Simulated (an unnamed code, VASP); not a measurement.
S in VASP and in the unnamed code

The input INCAR:

```
SYSTEM = S
  PREC = Accurate
  ENCUT = 500
  EDIFF = 1E-6
  ISMEAR = 0
  SIGMA = 0.1
  LREAL = .FALSE.
  LASPH = .TRUE.
  NELM = 120
  ALGO = Normal
  ISIF = 2
  LWAVE = .FALSE.
  LCHARG = .TRUE.
  GGA = PE
  LELF = .TRUE.
  LVHAR = .TRUE.
  NBANDS = 13
  GGA_COMPAT = .FALSE.
```

Contents of KPOINTS:

```
regular mesh
0
G
  6 6 6
  0 0 0
```

POSCAR

```
S
1.0
    2.0811871024      1.2015739338      3.8593119614
   -2.0811871024      1.2015739338      3.8593119614
    0.0000000000     -2.4031478676      3.8593119614
S
2
Direct
    0.2275400000      0.2275400000      0.2275400000
    0.7724600000      0.7724600000      0.7724600000
```

Input for the unnamed code:

```yaml
crystal:
  lattice:
    - [2.0811871024, 1.2015739338, 3.8593119614]
    - [-2.0811871024, 1.2015739338, 3.8593119614]
    - [0.0, -2.4031478676, 3.8593119614]
  atoms:
    - { symbol: S, position: [0.22754, 0.22754, 0.22754] }
    - { symbol: S, position: [0.77246, 0.77246, 0.77246] }
basis:
  ecutwfc: 420
kpoints:
  mp_grid: { grid: [6, 6, 6] }
hamiltonian:
  xc: pbe
scf:
  occupations: { method: gaussian, width: 0.1 }
  lower_state_search: "off"
output:
  forces: true
  stress: true
  eigenvalues: true
```

Alike in both runs: task single point; functional PBE; k mesh 6 × 6 × 6; occupations gaussian, width 0.1 eV; no spin polarisation.

|  | VASP | unnamed code |
| --- | --- | --- |
| version | VASP 6.6.1 | unnamed code |
| potentials or method | VASP PAW PBE potentials, release 64 (S) | scalar-relativistic, plane waves, PAW |
| plane-wave cutoff (eV) | 500 | 420 |
| valence electrons in the cell | 12 | 12 |

|  | VASP | unnamed code | unnamed code less VASP |
| --- | --- | --- | --- |
| gap on the k mesh at the Fermi level (eV) | none | none | - |
| pressure (GPa) | -11.0 | -10.9 | +0.05 |
| traceless stress, the component that is largest in VASP (GPa) | -1.68 | -1.69 | -0.006 |
| rms of the force components (eV/Å) | 0.460 | 0.458 | -0.0019 |

Atom by atom the forces differ by 0.002 eV/Å (rms over components). A gap of «none» marks a metal or a gap that the smearing closes.

Cost of the runs:

- unnamed code: 0.31 s of wall time on 4 threads (processor not recorded), started by `dft run input.yaml --threads 4 --pin off --max-ram 8192MiB --backend cpu --events-out ev --progress --plain --runs-dir out`.

Each run was timed once on a shared host, so it is rough. A time includes anything else that the run computed. The unnamed code was a development build. These times show the scale of the cost.
